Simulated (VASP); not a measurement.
**Ti11B24 (a cell with a defect): single point with PBE**

Ti11B24 (a cell with a defect):

```
Ti B
1.0
     6.06350    0.00000    0.00000
    -4.54763    7.87672    0.00000
     0.00000    0.00000    6.44836
Ti B
11 24
Direct
  0.99804 0.99949 0.99959
  0.99987 0.00069 0.49960
  0.00419 0.33556 0.99961
  0.00241 0.33436 0.49959
  0.00111 0.66752 0.99960
  0.00108 0.66752 0.49959
  0.50419 0.00220 0.99961
  0.50038 0.99823 0.49959
  0.49803 0.33284 0.99960
  0.50188 0.33683 0.49959
  0.50113 0.66754 0.99959
  0.16799 0.22367 0.24916
  0.33417 0.11155 0.24990
  0.16798 0.22367 0.75005
  0.33417 0.11155 0.74927
  0.16886 0.55701 0.25008
  0.33547 0.44659 0.25105
  0.16885 0.55699 0.74913
  0.33544 0.44657 0.74813
  0.16691 0.88882 0.24918
  0.33472 0.77773 0.25010
  0.16690 0.88882 0.74999
  0.33470 0.77773 0.74909
  0.66808 0.22348 0.24988
  0.83426 0.11136 0.24916
  0.66808 0.22348 0.74929
  0.83426 0.11136 0.75005
  0.66754 0.55732 0.25013
  0.83535 0.44622 0.24919
  0.66752 0.55731 0.74908
  0.83534 0.44621 0.74997
  0.66679 0.88845 0.25108
  0.83338 0.77803 0.25005
  0.66677 0.88845 0.74809
  0.83338 0.77804 0.74911
```

```yaml
Program: VASP 6.6.1
Task: single point
Functional: PBE
Potentials_or_basis: VASP PAW PBE potentials, release 64 (Ti_sv, B)
Cutoff: 420 eV
k_mesh: 3 × 2 × 2
Occupations: methfessel-paxton, width 0.1 eV
Spin: no spin polarisation
```

The pressure is -1.1 GPa. The largest force is 0.014 eV/Å and the band gap on the k mesh is zero (bands 102 and 103 overlap by 0.02 eV).

Forces in eV/Å, atoms in the order of the input:
```
Ti   0.000  0.002  0.000
Ti  -0.002 -0.004 -0.001
Ti   0.000 -0.003 -0.001
Ti  -0.002  0.003  0.000
Ti   0.002 -0.001 -0.001
Ti   0.004  0.000  0.000
Ti   0.003  0.000 -0.002
Ti   0.000 -0.001  0.000
Ti   0.001  0.000 -0.001
Ti   0.001 -0.002  0.000
Ti   0.000 -0.003 -0.001
B    0.002 -0.008  0.001
B   -0.003  0.010  0.000
B    0.002 -0.010 -0.002
B   -0.003  0.009  0.001
B    0.008 -0.008  0.003
B   -0.003  0.012  0.001
B    0.007 -0.005 -0.004
B   -0.002  0.014  0.000
B    0.001 -0.008  0.001
B    0.002  0.008  0.004
B    0.002 -0.007  0.000
B    0.004  0.007 -0.004
B    0.003 -0.009  0.002
B   -0.002  0.010  0.000
B    0.003 -0.009  0.000
B   -0.003  0.010 -0.001
B   -0.004 -0.010  0.002
B   -0.004  0.008  0.001
B   -0.004 -0.008 -0.003
B   -0.003  0.008  0.001
B    0.002 -0.012 -0.001
B   -0.007  0.010  0.005
B    0.003 -0.012  0.002
B   -0.008  0.007 -0.003
```

Stress tensor (GPa, compression positive):
```
-1.00  0.03  0.00
 0.03  0.01  0.00
 0.00  0.00 -2.30
```

Levels at points of the mesh, in eV from the Fermi level:
```csv
k point,band 100,band 101,band 102,band 103,band 104,band 105
"(0.00, 0.00, 0.00)",-0.18,-0.17,-0.16,0.08,0.17,0.26
"(0.00, 0.50, 0.00)",-0.88,-0.36,-0.16,0.10,0.23,0.56
"(0.00, 0.00, 0.50)",-1.19,-0.61,-0.27,0.61,0.76,0.77
"(0.00, 0.50, 0.50)",-0.92,-0.41,-0.39,0.15,0.57,0.93
```

Run time: 16 min on 1 thread of Oxide Virtual Turin-like Processor, on a shared host, peak memory 0.39 GiB.

Caveat: the k points lie up to 0.49 Å⁻¹ apart.
